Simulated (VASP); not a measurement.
Write the native input for VASP 6.6.1 that does the following.

```yaml
Task: single point
Functional: PBE
Potentials_or_basis: VASP PAW PBE potentials, release 64 (La, Al, N)
Cutoff: 600 eV
k_mesh: 6 × 6 × 4
Occupations: gaussian, width 0.2 eV
Spin: no spin polarisation
Dipole_correction: no
Further_INCAR_settings: ALGO = Normal; EDIFF = 1e-06; NBANDS = 42
```

The structure of LaAl3N2 lies in POSCAR:

```
LaAl3N2
1.0
   -3.9711383089      0.0000000000      0.0000000000
    1.9855691544      1.9855691544     -6.0846300632
    0.0000000000     -7.9422766177      0.0000000000
La Al N
2 6 4
Direct
    0.8692882900      0.7385765801      0.9346441450
    0.8692882900      0.7385765801      0.4346441450
    0.6206913442      0.2413826884      0.5603456721
    0.6206913442      0.2413826884      0.0603456721
    0.1206913442      0.2413826884      0.8103456721
    0.1206913442      0.2413826884      0.3103456721
    0.2740173369      0.5480346737      0.6370086684
    0.2740173369      0.5480346737      0.1370086684
    0.6085233260      0.2170466520      0.8042616630
    0.6085233260      0.2170466520      0.3042616630
    0.0916715689      0.1833431377      0.5458357844
    0.0916715689      0.1833431377      0.0458357844
```

These files were run (other wordings do the same):

INCAR

```
PREC     = Accurate       # precision mode
ENCUT    = 600            # plane-wave cutoff, eV
EDIFF    = 1E-6           # SCF threshold, eV
ISMEAR   = 0              # smearing method
SIGMA    = 0.2            # smearing width, eV
LREAL    = False          # projectors in reciprocal space
LASPH    = True           # aspherical terms in the spheres
NELM     = 200            # most SCF steps
ALGO     = Normal         # electronic algorithm
ISIF     = 2              # what is computed and relaxed
LWAVE    = False          # write WAVECAR
LCHARG   = False          # write CHGCAR
GGA      = PE             # functional
NBANDS   = 42             # bands
GGA_COMPAT= False        
LMAXMIX  = 6              # l up to which the mixer works
```

KPOINTS

```
regular mesh
0
Gamma
  6 6 4
```

Potentials or basis: VASP PAW PBE potentials, release 64 (La, Al, N).

The run is started by

```console
$ cat potpaw_PBE.64/La/POTCAR potpaw_PBE.64/Al/POTCAR potpaw_PBE.64/N/POTCAR > POTCAR
$ mpirun -np 1 vasp_std > vasp.out
```

Results of the run:

The pressure is -0.2 GPa and the largest force is 0.047 eV/Å. The band gap on the k mesh is zero (bands 30 and 31 overlap by 0.55 eV).

Caveat: spin-orbit coupling is left out, which moves the levels of the heavy elements.

It took 14 min on 1 thread of Oxide Virtual Turin-like Processor, on a shared host, peak memory 0.57 GiB.
